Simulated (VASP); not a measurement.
A run of VASP 6.6.1:

The input INCAR:

```
  PREC = Accurate
  ENCUT = 600
  EDIFF = 1E-6
  ISMEAR = 0
  SIGMA = 0.2
  LREAL = False
  LASPH = True
  NELM = 200
  ALGO = Normal
  ISIF = 2
  LWAVE = False
  LCHARG = False
  GGA = PE
  NBANDS = 24
  GGA_COMPAT = False
  LMAXMIX = 6
```

Contents of KPOINTS:

```
regular mesh
0
Gamma
  4 4 4
```

The input POSCAR:

```
Nd2H3
1.0
    4.7709929388      0.0000000000      0.0000000000
    0.0000000000      4.7709929388      0.0000000000
    0.0000000000      0.0000000000      3.2616723452
Nd H
2 3
Direct
    0.0000000000      0.5000000000      0.0000000000
    0.5000000000      0.0000000000      0.0000000000
    0.0000000000      0.0000000000      0.5000000000
    0.5000000000      0.5000000000      0.1616854742
    0.5000000000      0.5000000000      0.8383145258
```

Potentials or basis: VASP PAW PBE potentials, release 64 (Nd, H).

Command:

```console
$ cat potpaw_PBE.64/Nd/POTCAR potpaw_PBE.64/H/POTCAR > POTCAR
$ mpirun -np 1 vasp_std > vasp.out
```

Hardware: 1 thread of Intel(R) Xeon(R) Processor (Emerald Rapids), on a shared host.

Task: Estimate the wall time of this run.

Result: Wall time 5.8 min on 1 thread of Intel(R) Xeon(R) Processor (Emerald Rapids), with other jobs on the host, peak memory 0.23 GiB. Counts: scf iterations 54, k points 18.
